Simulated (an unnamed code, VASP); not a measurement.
**One calculation of H3Rh, two programs**

```
H Rh
1.0
     2.83533    0.00000    0.00000
     0.00000    2.83533    0.00000
     0.00000    0.00000    2.83533
H Rh
3 1
Cartesian
  1.4177 1.4177 0.0000
  1.4177 0.0000 1.4177
  0.0000 1.4177 1.4177
  0.0000 0.0000 0.0000
```

Change from the starting cell: species swapped into the Fe3Co type (P4/mmm, No. 123).

Alike in both runs: task relaxation of cell and atoms; functional PBE; k mesh 16 × 16 × 16; occupations gaussian, width 0.1 eV; no spin polarisation.

|  | VASP | unnamed code |
| --- | --- | --- |
| version | VASP 6.6.1 | unnamed code |
| potentials or method | VASP PAW PBE potentials, release 64 (H, Rh_pv) | scalar-relativistic, plane waves, PAW |
| plane-wave cutoff (eV) | 500 | 420 |
| valence electrons in the cell | 18 | 20 |

|  | VASP | unnamed code | unnamed code less VASP |
| --- | --- | --- | --- |
| gap on the k mesh at the Fermi level, each at its own relaxed structure (eV) | none | none | - |
| relaxed volume (Å³/atom) | 5.70 | 5.70 | +0.004 |
| relaxed length of the cell vector where the two differ most in proportion (Å) | 2.835 | 2.836 | +0.0006 |

A gap of «none» marks a metal or a gap that the smearing closes. VASP's potentials hold 18 valence electrons a cell and the unnamed code's 20, so a difference there can come from the potentials and not from the codes.

Noted on VASP's run: the relaxation stopped at its first step, so nothing moved.

Cost of the runs:

|  | VASP | unnamed code |
| --- | --- | --- |
| wall time | not given | 13 s |
| run on | 1 core | 1 thread |
| processor | Intel Xeon 8259CL | Arm Neoverse V1 |
| launch command | `mpirun -np 1 vasp_std > vasp.out` | `dft run input.yaml --threads 1 --pin off --max-ram 2048MiB --backend cpu --events-out ev --progress --plain --runs-dir out` |

Each run was timed once on a shared host, so it is rough. The unnamed code's time covers its whole relaxation, of 4 steps. The unnamed code was a development build. These times show the scale of the cost.
